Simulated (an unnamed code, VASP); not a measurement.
# IBrO: VASP beside the unnamed code

```
I O Br
1.0
     4.24239    0.00000    0.00000
     0.00000    4.24239    0.00000
     0.00000    0.00000    8.04650
I O Br
2 2 2
Direct
  0.00000 0.50000 0.12746
  0.50000 0.00000 0.87254
  0.00000 0.00000 0.00000
  0.50000 0.50000 0.00000
  0.00000 0.50000 0.66813
  0.50000 0.00000 0.33187
```

Alike in both runs: functional PBE; k mesh 8 × 8 × 4; no spin polarisation.

The unnamed code relaxed the structure, and its values are those at the end. VASP's run is a single point on that final structure, the one shown.

```csv
,VASP,unnamed code
version,VASP 6.6.1,unnamed code
potentials or method,"VASP PAW PBE potentials, release 64 (I, O, Br)",PAW plane waves
plane-wave cutoff (eV),600,420
occupations,"fermi-dirac, width 0.1 eV",fermi-dirac
valence electrons in the cell,40,60
```

|  | VASP | unnamed code | unnamed code less VASP |
| --- | --- | --- | --- |
| pressure (GPa) | -0.3 | 0.0 | +0.24 |
| rms of the force components (eV/Å) | 0.019 | 0.005 | -0.0139 |

VASP's potentials hold 40 valence electrons a cell and the unnamed code's 60, so a difference there can come from the potentials and not from the codes. The unnamed code's warnings: stress scf threshold loose.

Neither program's run includes spin-orbit coupling.

Cost of the runs:

|  | VASP | unnamed code |
| --- | --- | --- |
| wall time | not given | 62 s |
| run on | 1 core | 2 threads |
| processor | Intel Xeon 8259CL | Arm Neoverse V1 |
| launch command | `mpirun -np 1 vasp_std > vasp.out` | `dft run input.yaml --threads 2 --pin off --max-ram 3584MiB --backend cpu --events-out ev --progress --plain --runs-dir out` |

Each run was timed once on a shared host, so it is rough. The unnamed code's time covers its whole relaxation, of 5 steps. The unnamed code was a development build. These times show the scale of the cost.
